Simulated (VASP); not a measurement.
Wanted: the native input for a VASP 6.6.1 run.

| Item | Value |
| --- | --- |
| Task | single point |
| Functional | LDA |
| Potentials or basis | VASP PAW LDA potentials, release 64 (Cm, Se) |
| Cutoff | 520 eV |
| k mesh | 6 × 6 × 6 |
| Occupations | gaussian, width 0.05 eV |
| Spin | collinear spin |
| Starting moments | [7.39, 0.0, 0.0] μB |
| Hubbard terms | Cm f U = 3.1 eV |
| Dipole correction | no |
| Further INCAR settings | ALGO = Normal; EDIFF = 1e-06; NBANDS = 26 |

The structure of CmSe2 lies in POSCAR:

```
CmSe2
1.0
    4.2132465671     -2.3046833375     -0.8321873640
    4.2132465671      2.3046833375     -0.8321873640
   -1.7009408858      0.0000000000      4.3277694019
Cm Se
1 2
Direct
    0.0000000000      0.0000000000      0.0000000000
    0.7512609187      0.7512609187      0.2519119483
    0.2487390813      0.2487390813      0.7480880517
```

One way to write it, as run:

INCAR

```
PREC = Accurate
ENCUT = 520
EDIFF = 1E-6
ISMEAR = 0
SIGMA = 0.05
LREAL = False
LASPH = True
NELM = 150
ALGO = Normal
ISIF = 2
LWAVE = False
LCHARG = False
ISPIN = 2
MAGMOM = 7.39 0 0
LORBIT = 11
LMAXMIX = 6
LDAU = True
LDAUTYPE = 2
LDAUL = 3 -1
LDAUU = 3.1 0
LDAUJ = 0 0
LDAUPRINT = 1
NBANDS = 26
```

KPOINTS

```
regular mesh
0
Gamma
  6 6 6
```

Potentials or basis: VASP PAW LDA potentials, release 64 (Cm, Se).

The run is started by

```sh
$ cat potpaw_LDA.64/Cm/POTCAR potpaw_LDA.64/Se/POTCAR > POTCAR
$ mpirun -np 1 vasp_std > vasp.out
```

Results of the run:

The pressure is 0.2 GPa, the largest force is 0.011 eV/Å and the net moment is 6.70 μB per cell. The site moments are Cm +6.70; Se -0.10 μB. The valence electrons inside the program's atomic spheres are Cm 16.16; Se 3.87.

Caveat: the magnetic or orbital state may not be the lowest.

Wall time 8.6 min on 1 thread of Intel(R) Xeon(R) Platinum 8259CL CPU @ 2.50GHz (Skylake/Cascade Lake), on a shared host, peak memory 0.36 GiB.
